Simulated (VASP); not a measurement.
# Ni (Fm-3m) in VASP: further runs

Runs on Ni. Level: PBE. Tasks: single point.

Program: VASP 6.6.1. These are calculated values, not measurements. Logs are shortened: lines on timing, memory, paths and dates and some standing lists are left out, and cuts for length are marked.

## 1. The cell of the first run

The structure is cubic, space group Fm-3m (No. 225). Conventional cell: a = 3.293 Å, b = 3.293 Å, c = 3.293 Å, α = 90.00°, β = 90.00°, γ = 90.00°. Ni (site symmetry m-3m) has 12 Ni at 2.33 Å within 3.1 Å.

## 2. Single point, PBE

INCAR reads:

```
SYSTEM = Ni
PREC = Accurate ; ENCUT = 520
EDIFF = 1E-6 ; ISMEAR = 0
SIGMA = 0.15 ; LREAL = .False.
LASPH = .True. ; NELM = 100
ALGO = Normal ; ISIF = 2
LWAVE = .False. ; LCHARG = .True.
GGA = PE ; LELF = .True.
LVHAR = .True. ; NBANDS = 11
```

KPOINTS reads:

```
regular mesh
0
Gamma
  24 24 24
  0 0 0
```

POSCAR reads:

```
Ni
1.0
    0.0000000000      1.6465492621      1.6465492621
    1.6465492621      0.0000000000      1.6465492621
    1.6465492621      1.6465492621      0.0000000000
Ni
1
Direct
    0.0000000000      0.0000000000      0.0000000000
```

Potentials or basis: VASP PAW PBE potentials, release 64 (Ni).

On the command line:

```console
$ cat potpaw_PBE.64/Ni/POTCAR > POTCAR
$ mpirun -np 1 vasp_std > vasp.out
```

OUTCAR:

```text
SYSTEM = Ni
   PREC = Accurate
   ENCUT = 520
   EDIFF = 1E-6
   ISMEAR = 0
   LREAL = .False.
   LASPH = .True.
   NELM = 100
   ISIF = 2
   GGA = PE

 ion  position               nearest neighbor table
   1  0.000  0.000  0.000-

  LATTYP: Found a face centered cubic cell.
 ALAT       =     3.2930985242

  Lattice vectors:

 A1 = (   0.0000000000,   1.6465492621,   1.6465492621)
 A2 = (   1.6465492621,   0.0000000000,   1.6465492621)
 A3 = (   1.6465492621,   1.6465492621,   0.0000000000)

Analysis of symmetry for initial positions (statically):
=====================================================================
 Subroutine PRICEL returns:
 Original cell was already a primitive cell.

 Routine SETGRP: Setting up the symmetry group for a
 face centered cubic supercell.

 Subroutine GETGRP returns: Found 48 space group operations
 (whereof 48 operations were pure point group operations)
 out of a pool of 48 trial point group operations.

The static configuration has the point symmetry O_h .

Analysis of symmetry for dynamics (positions and initial velocities):
=====================================================================
 Subroutine PRICEL returns:
 Original cell was already a primitive cell.

 Routine SETGRP: Setting up the symmetry group for a
 face centered cubic supercell.

 Subroutine GETGRP returns: Found 48 space group operations
 (whereof 48 operations were pure point group operations)
 out of a pool of 48 trial point group operations.

The dynamic configuration has the point symmetry O_h .

 Subroutine INISYM returns: Found 48 space group operations
 (whereof 48 operations are pure point group operations),
 and found     1 'primitive' translations

----------------------------------------------------------------------------------------

                                     Primitive cell

  volume of cell :       8.9280

  direct lattice vectors                    reciprocal lattice vectors
     0.000000000  1.646549262  1.646549262    -0.303665376  0.303665376  0.303665376
     1.646549262  0.000000000  1.646549262     0.303665376 -0.303665376  0.303665376
     1.646549262  1.646549262  0.000000000     0.303665376  0.303665376 -0.303665376

  length of vectors
     2.328572298  2.328572298  2.328572298     0.525963859  0.525963859  0.525963859

  position of ions in fractional coordinates (direct lattice)
     0.000000000  0.000000000  0.000000000

  ion indices of the primitive-cell ions
   primitive index   ion index
                 1           1

----------------------------------------------------------------------------------------

 KPOINTS: regular mesh

Automatic generation of k-mesh.
 Grid dimensions read from file:
 generate k-points for:   24   24   24

 Generating k-lattice:

  Cartesian coordinates                     Fractional coordinates (reciprocal lattice)
    -0.012652724  0.012652724  0.012652724     0.041666667  0.000000000  0.000000000
     0.012652724 -0.012652724  0.012652724     0.000000000  0.041666667  0.000000000
     0.012652724  0.012652724 -0.012652724     0.000000000  0.000000000  0.041666667

  Length of vectors
     0.021915161  0.021915161  0.021915161

  Shift w.r.t. Gamma in fractional coordinates (k-lattice)
     0.000000000  0.000000000  0.000000000

 Subroutine IBZKPT returns following result:
 ===========================================

 Found    413 irreducible k-points:

 Following reciprocal coordinates:
            Coordinates               Weight
  0.000000  0.000000  0.000000      1.000000
  0.041667  0.000000  0.000000      8.000000
  0.083333  0.000000  0.000000      8.000000
  0.125000  0.000000  0.000000      8.000000
  0.166667  0.000000  0.000000      8.000000
  0.208333  0.000000  0.000000      8.000000
[... 16 lines left out ...]
  0.416667  0.041667  0.000000     24.000000
  0.458333  0.041667  0.000000     24.000000
 [... further k-points ...]
   k-points           NKPTS =    413   k-points in BZ     NKDIM =    413   number of bands    NBANDS=     11
   number of dos      NEDOS =    301   number of ions     NIONS =      1
   total plane-waves  NPLWV =   5832
   dimension x,y,z NGX =    18 NGY =   18 NGZ =   18
   dimension x,y,z NGXF=    36 NGYF=   36 NGZF=   36
   ions per type =               1
   NGX,Y,Z   is equivalent  to a cutoff of  12.85, 12.85, 12.85 a.u.
   NGXF,Y,Z  is equivalent  to a cutoff of  25.70, 25.70, 25.70 a.u.
 SYSTEM =  Ni
   PREC   = accura    normal or accurate (medium, high low for compatibility)
   ISTART =      0    job   : 0-new  1-cont  2-samecut
   ICHARG =      2    charge: 1-file 2-atom 10-const
   ISPIN  =      1    spin polarized calculation?
   LNONCOLLINEAR =      F non collinear calculations
   LSORBIT =      F    spin-orbit coupling
   LASPH  =      T    aspherical Exc in radial PAW
   ENCUT  =  520.0 eV  38.22 Ry    6.18 a.u.   4.33  4.33  4.33*2*pi/ulx,y,z
   NELM   =    100;   NELMIN=  2; NELMDL= -5     # of ELM steps
   EDIFF  = 0.1E-05   stopping-criterion for ELM
   LREAL  =      F    real-space projection
   EDIFFG = 0.1E-04   stopping-criterion for IOM
   NSW    =      0    number of steps for IOM
   IBRION =     -1    ionic relax: 0-MD 1-quasi-New 2-CG
   NFREE  =      0    steps in history (QN), initial steepest desc. (CG)
   ISIF   =      2    stress and relaxation
   ISYM   =      2    0-nonsym 1-usesym 2-fastsym
   POTIM  = 0.5000    time-step for ionic-motion
   TEBEG  =    0.0;   TEEND  =   0.0 temperature during run
   PSTRESS=    0.0 pullay stress
   NELECT =      10.0000    total number of electrons
   NUPDOWN=      -1.0000    fix difference up-down
   EMIN   =  10.00;   EMAX   =-10.00  energy-range for DOS
   EFERMI =   0.00;   METHOD = LEGACY
   ISMEAR =     0;   SIGMA  =   0.15  broadening in eV -4-tet -1-fermi 0-gaus
   EFERMI_NEDOS =   21; number of points for ismear=-14 and -15
   IALGO  =     38    algorithm
   IMIX   =      4    mixing-type and parameters
     AMIX     =   0.40;   BMIX     =  1.00
     AMIX_MAG =   1.60;   BMIX_MAG =  1.00
  volume/ion in A,a.u.               =       8.93        60.25
  Fermi-wavevector in a.u.,A,eV,Ry     =   1.700161  3.212839 39.328295  2.890548
  Thomas-Fermi vector in A             =   2.780347
   LORBIT       =      0    0 simple, 1 ext, 2 COOP (PROOUT), +10 PAW based schemes
   GGA     = PE    functional components
   LHFCALC =     F    Hartree Fock is set to
   AEXX    =    0.0000 exact exchange contribution
   IVDW    =     0    specifies the selected vdW correction
   LEPSILON=     F    determine dielectric tensor
   LRPA    =     F    only Hartree local field effects (RPA)
 non-spin polarized calculation
 Gauss-broadening in eV      SIGMA  =   0.15
  energy-cutoff  :      520.00
  volume of cell :        8.93
 maximum number of plane-waves:       259
 NGX is ok and might be reduce to    18
   NGX =  9   NGY =  9   NGZ =  9

 number of electron      10.0000001 magnetization

 Free energy of the ion-electron system (eV)
  ---------------------------------------------------
  ext. energy  EPLUGINS =         0.00000000
  ---------------------------------------------------
  free energy    TOTEN  =        -5.12907028 eV

  energy without entropy =       -5.09662170  energy(sigma->0) =       -5.11284599

 E-fermi :  12.3433     XC(G=0): -14.4645

 val. band max:       12.3410296854   @ k =  -0.4167   0.3750   0.0000
 cond. band min:      12.3442163108   @ k =   0.4583   0.1250   0.0000
 fundamental gap:      0.0031866254
 Fermi energy:        12.3432746615

 k-point     1 :       0.0000    0.0000    0.0000
  band No.  band energies     occupation
      1       2.0090      2.00000
      2       9.8584      2.00000
      3       9.8584      2.00000
      4       9.8584      2.00000
      5      11.3357      2.00000
      6      11.3357      2.00000
      7      37.7965      0.00000
      8      43.3038      0.00000
      9      43.3038      0.00000
     10      43.3038      0.00000
     11      47.2767      0.00000

 k-point     2 :       0.0417    0.0000    0.0000
  band No.  band energies     occupation
      1       2.0883      2.00000
      2       9.8321      2.00000
      3       9.8794      2.00000
      4       9.8794      2.00000
      5      11.3257      2.00000
      6      11.3257      2.00000
      7      37.6858      0.00000
      8      42.1906      0.00000
      9      43.1867      0.00000
     10      43.1867      0.00000
     11      47.4625      0.00000

 k-point     3 :       0.0833    0.0000    0.0000
  band No.  band energies     occupation
      1       2.3238      2.00000
      2       9.7574      2.00000
      3       9.9379      2.00000
      4       9.9379      2.00000
      5      11.3004      2.00000
      6      11.3004      2.00000
      7      37.1490      0.00000
      8      40.4782      0.00000
      9      42.8974      0.00000
     10      42.8974      0.00000
     11      47.8743      0.00000

 k-point     4 :       0.1250    0.0000    0.0000
  band No.  band energies     occupation
      1       2.7081      2.00000
      2       9.6467      2.00000
      3      10.0191      2.00000
      4      10.0191      2.00000
      5      11.2746      2.00000
      6      11.2746      2.00000
      7      35.7244      0.00000
      8      39.4510      0.00000
      9      42.5415      0.00000
     10      42.5415      0.00000
     11      47.7288      0.00000
[... 239 lines left out ...]
 k-point    22 :       0.3750    0.0417    0.0000
  band No.  band energies     occupation
      1       6.2264      2.00000
      2       9.8582      2.00000
      3       9.9374      2.00000
      4       9.9746      2.00000
      5      12.0051      1.99857
      6      12.0717      1.98955
      7      23.7462      0.00000
      8      36.6701      0.00000
      9      39.5727      0.00000
     10      41.9833      0.00000
     11      44.2762      0.00000

 k-point    23 :       0.4167    0.0417    0.0000
  band No.  band energies     occupation
      1       6.5144      2.00000
      2       9.8089      2.00000
      3       9.9024      2.00000
      4      10.4891      2.00000
      5      12.2167      1.76713
      6      12.2931      1.36365
      7      22.0444      0.00000
      8      36.3318      0.00000
      9      39.6078      0.00000
     10      41.2702      0.00000
     11      44.2040      0.00000

 k-point    24 :       0.4583    0.0417    0.0000
  band No.  band energies     occupation
      1       6.6516      2.00000
      2       9.7584      2.00000
      3       9.8486      2.00000
      4      11.0410      2.00000
      5      12.3077      1.26233
      6      12.5967      0.01688
      7      20.7184      0.00000
      8      36.0927      0.00000
      9      39.7783      0.00000
     10      40.6470      0.00000
     11      44.2686      0.00000

 [... further k-points ...]
[... 5 lines left out ...]
  --------------------------------------------------------------------------------------
  -------------------------------------------------------------------------------------
  Total        3.4465063      3.4465063      3.4465063      0.0000000      0.0000000      0.0000000
  in kB      618.4939740    618.4939740    618.4939740      0.0000000      0.0000000      0.0000000
  external PRESSURE =     618.4939740 kB  Pullay stress =       0.0000000 kB

 VOLUME and BASIS-vectors are now :
 -----------------------------------------------------------------------------
  energy-cutoff  :      520.00
  volume of cell :        8.93
      direct lattice vectors                 reciprocal lattice vectors
     0.000000000  1.646549262  1.646549262    -0.303665376  0.303665376  0.303665376
     1.646549262  0.000000000  1.646549262     0.303665376 -0.303665376  0.303665376
     1.646549262  1.646549262  0.000000000     0.303665376  0.303665376 -0.303665376

 POSITION                                       TOTAL-FORCE (eV/Angst)
 -----------------------------------------------------------------------------------
      0.00000      0.00000      0.00000         0.000000      0.000000      0.000000
 -----------------------------------------------------------------------------------
    total drift:                                0.000000     -0.000000      0.000000

  FREE ENERGIE OF THE ION-ELECTRON SYSTEM (eV)
  ---------------------------------------------------
  free  energy   TOTEN  =        -5.1290702820 eV

  energy  without entropy=       -5.0966216985  energy(sigma->0) =       -5.11284599
```

Wall time 26 s (1 thread of AMD EPYC 9R45 (Zen 5), shared host); peak memory 0.12 GiB.

Results:

```
Free energy            : -5.1291 eV
Pressure               : 61.8 GPa
Band gap on the k mesh : zero (band 5 reaches 12.58 eV, above the bottom of band 6 at 11.27 eV)
```

Caveat: the run has no spin polarisation. Spin polarisation is off, so any magnetic state and its effect on volume and gap are missing.

## 3. Single point, PBE

This run uses another cell than the first one, of 9.58 Å³/atom, 1.073 times its volume.

INCAR reads:

```
PREC = Accurate ; ENCUT = 520
EDIFF = 1E-7 ; ISMEAR = 0
SIGMA = 0.15 ; LREAL = False
LASPH = True ; NELM = 80
ALGO = Fast ; ISIF = 2
LWAVE = False ; LCHARG = False
GGA = PE ; NBANDS = 11
```

KPOINTS reads:

```
regular mesh
0
Gamma
  24 24 24
```

POSCAR reads:

```
Ni
1.0
    0.0000000000      1.6857517331      1.6857517331
    1.6857517331      0.0000000000      1.6857517331
    1.6857517331      1.6857517331      0.0000000000
Ni
1
Direct
    0.0000000000      0.0000000000      0.0000000000
```

Potentials or basis: VASP PAW PBE potentials, release 64 (Ni).

On the command line:

```console
$ cat potpaw_PBE.64/Ni/POTCAR > POTCAR
$ mpirun -np 1 vasp_std > vasp.out
```

It took 36 s on 1 thread of AMD EPYC 9R45 (Zen 5), shared host; peak memory 0.12 GiB.

The run converged. Its results:

```yaml
Free_energy: -5.3188 eV
Pressure: 33.1 GPa
Band_gap_on_the_k_mesh: zero (band 5 reaches 11.35 eV, above the bottom of band 6 at 10.18 eV)
```

Levels at points of the mesh, in eV from the Fermi level:
```
           k point  band 2  band 3  band 4  band 5  band 6  band 7  band 8  band 9
(0.00, 0.00, 0.00)   -2.24   -2.24   -2.24   -0.91   -0.91   24.89   29.82   29.82
(0.50, 0.00, 0.00)   -2.30   -2.30   -0.39   -0.02   -0.02    7.02   23.32   27.18
(0.50, 0.50, 0.00)   -4.45   -0.03    0.21    0.21    2.69   10.71   16.23   16.23
```

Caveat: the run has no spin polarisation. Spin polarisation is off, so any magnetic state and its effect on volume and gap are missing.

## 4. Single point, PBE

This run uses another cell than the first one, of 10.23 Å³/atom, 1.146 times its volume.

INCAR reads:

```
SYSTEM = Ni
ALGO = Normal
EDIFF = 1E-7
ENCUT = 520
GGA = PE
ISIF = 2
ISMEAR = 0
LASPH = .TRUE.
LCHARG = .FALSE.
LREAL = .FALSE.
LWAVE = .FALSE.
NBANDS = 11
NELM = 80
PREC = Accurate
SIGMA = 0.15
```

KPOINTS reads:

```
k-points
0
G
  24 24 24
  0 0 0
```

POSCAR reads:

```
Ni
1.0
    0.0000000000      1.7232110558      1.7232110558
    1.7232110558      0.0000000000      1.7232110558
    1.7232110558      1.7232110558      0.0000000000
Ni
1
Direct
    0.0000000000      0.0000000000      0.0000000000
```

On the command line:

```console
$ cat potpaw_PBE.64/Ni/POTCAR > POTCAR
$ mpirun -np 1 vasp_std > vasp.out
```

It took 26 s on 1 thread of AMD EPYC 9R45 (Zen 5), shared host; peak memory 0.12 GiB.

The run converged. Its results:

| Item | Value |
| --- | --- |
| Free energy | -5.4104 eV |
| Pressure | 13.1 GPa |
| Band gap on the k mesh | zero (band 5 reaches 10.28 eV, above the bottom of band 6 at 9.22 eV) |

Levels at points of the mesh, in eV from the Fermi level:
```tsv
k point	band 1	band 2	band 3	band 4	band 5	band 6	band 7	band 8	band 9	band 10
(0.00, 0.00, 0.00)	-9.28	-2.03	-2.03	-2.03	-0.83	-0.83	24.34	28.75	28.75	28.75
(0.50, 0.00, 0.00)	-4.78	-2.08	-2.08	-0.26	-0.02	-0.02	6.51	22.81	25.98	25.98
(0.50, 0.50, 0.00)	-4.67	-4.03	-0.03	0.19	0.19	2.65	10.09	15.59	15.59	20.79
```

Caveat: the run has no spin polarisation.

## 5. Single point, PBE

This run uses another cell than the first one, of 10.89 Å³/atom, 1.219 times its volume.

INCAR reads:

```
PREC     = Accurate       # precision mode
ENCUT    = 520            # plane-wave cutoff, eV
EDIFF    = 1E-6           # SCF threshold, eV
ISMEAR   = 0              # smearing method
SIGMA    = 0.15           # smearing width, eV
LREAL    = F              # projectors in reciprocal space
LASPH    = T              # aspherical terms in the spheres
NELM     = 80             # most SCF steps
ALGO     = Fast           # electronic algorithm
ISIF     = 2              # what is computed and relaxed
LWAVE    = F              # write WAVECAR
LCHARG   = F              # write CHGCAR
GGA      = PE             # functional
NBANDS   = 11             # bands
```

KPOINTS reads:

```
Automatic mesh
0
Gamma
  24 24 24
```

POSCAR reads:

```
Ni
1.0
    0.0000000000      1.7591360705      1.7591360705
    1.7591360705      0.0000000000      1.7591360705
    1.7591360705      1.7591360705      0.0000000000
Ni
1
Direct
    0.0000000000      0.0000000000      0.0000000000
```

On the command line:

```console
$ cat potpaw_PBE.64/Ni/POTCAR > POTCAR
$ mpirun -np 1 vasp_std > vasp.out
```

Wall time 39 s (1 thread of AMD EPYC 9R45 (Zen 5), shared host); peak memory 0.13 GiB.

It converged, with:

```
Free energy            : -5.4334 eV
Pressure               : -0.4 GPa
Band gap on the k mesh : zero (band 5 reaches 9.35 eV, above the bottom of band 6 at 8.38 eV)
```

Levels at points of the mesh, in eV from the Fermi level:
```tsv
k point	band 2	band 3	band 4	band 5	band 6	band 7	band 8	band 9
(0.00, 0.00, 0.00)	-1.85	-1.85	-1.85	-0.75	-0.75	23.82	27.75	27.75
(0.50, 0.00, 0.00)	-1.90	-1.90	-0.14	-0.02	-0.02	6.06	22.32	24.89
(0.50, 0.50, 0.00)	-3.68	-0.03	0.17	0.17	2.61	9.53	15.01	15.01
```

Caveat: the run has no spin polarisation.

## 6. Single point, PBE

This run uses another cell than the first one, of 11.54 Å³/atom, 1.293 times its volume.

INCAR reads:

```
ALGO = Normal
EDIFF = 1E-6
ENCUT = 520
GGA = PE
ISIF = 2
ISMEAR = 0
LASPH = True
LCHARG = True
LELF = True
LREAL = False
LVHAR = True
LWAVE = False
NBANDS = 11
NELM = 100
PREC = Accurate
SIGMA = 0.15
```

KPOINTS reads:

```
k-points
0
Gamma
  24 24 24
```

POSCAR reads:

```
Ni
1.0
    0.0000000000      1.7936504678      1.7936504678
    1.7936504678      0.0000000000      1.7936504678
    1.7936504678      1.7936504678      0.0000000000
Ni
1
Direct
    0.0000000000      0.0000000000      0.0000000000
```

Potentials or basis: VASP PAW PBE potentials, release 64 (Ni).

On the command line:

```console
$ cat potpaw_PBE.64/Ni/POTCAR > POTCAR
$ mpirun -np 1 vasp_std > vasp.out
```

Wall time 33 s (1 thread of AMD EPYC 9R45 (Zen 5), shared host); peak memory 0.14 GiB.

It converged, with:

| Quantity | Value |
| --- | --- |
| Free energy | -5.4084 eV |
| Pressure | -10.7 GPa |
| Band gap on the k mesh | zero (band 5 reaches 8.52 eV, above the bottom of band 6 at 7.64 eV) |

Levels at points of the mesh, in eV from the Fermi level:
| k point | band 1 | band 2 | band 3 | band 4 | band 5 | band 6 | band 7 | band 8 | band 9 | band 10 |
| --- | --- | --- | --- | --- | --- | --- | --- | --- | --- | --- |
| (0.00, 0.00, 0.00) | -8.43 | -1.70 | -1.70 | -1.70 | -0.69 | -0.69 | 23.32 | 26.81 | 26.81 | 26.81 |
| (0.50, 0.00, 0.00) | -4.10 | -1.74 | -1.74 | -0.03 | -0.02 | -0.02 | 5.67 | 21.85 | 23.90 | 23.90 |
| (0.50, 0.50, 0.00) | -3.92 | -3.37 | -0.03 | 0.15 | 0.15 | 2.59 | 9.02 | 14.48 | 14.48 | 19.28 |

Caveat: the run has no spin polarisation. Spin polarisation is off, so any magnetic state and its effect on volume and gap are missing.

## 7. Overview

| cell | gap on the mesh (eV) | pressure (GPa) |
| --- | --- | --- |
| a = 2.329 Å, angles 60.0°, 1 atom | none | 61.8 |
| a = 2.384 Å, angles 60.0°, 1 atom | none | 33.1 |
| a = 2.437 Å, angles 60.0°, 1 atom | none | 13.1 |
| a = 2.488 Å, angles 60.0°, 1 atom | none | -0.4 |
| a = 2.537 Å, angles 60.0°, 1 atom | none | -10.7 |

Alike in all rows: task single point; level PBE; potentials or basis VASP PAW PBE potentials, release 64 (Ni); no spin polarisation; k mesh 24 × 24 × 24; cutoff (eV) 520; smearing gaussian 0.15 eV.

Caveats: the run has no spin polarisation.

Absolute energies hang on the potentials; compare differences alone.
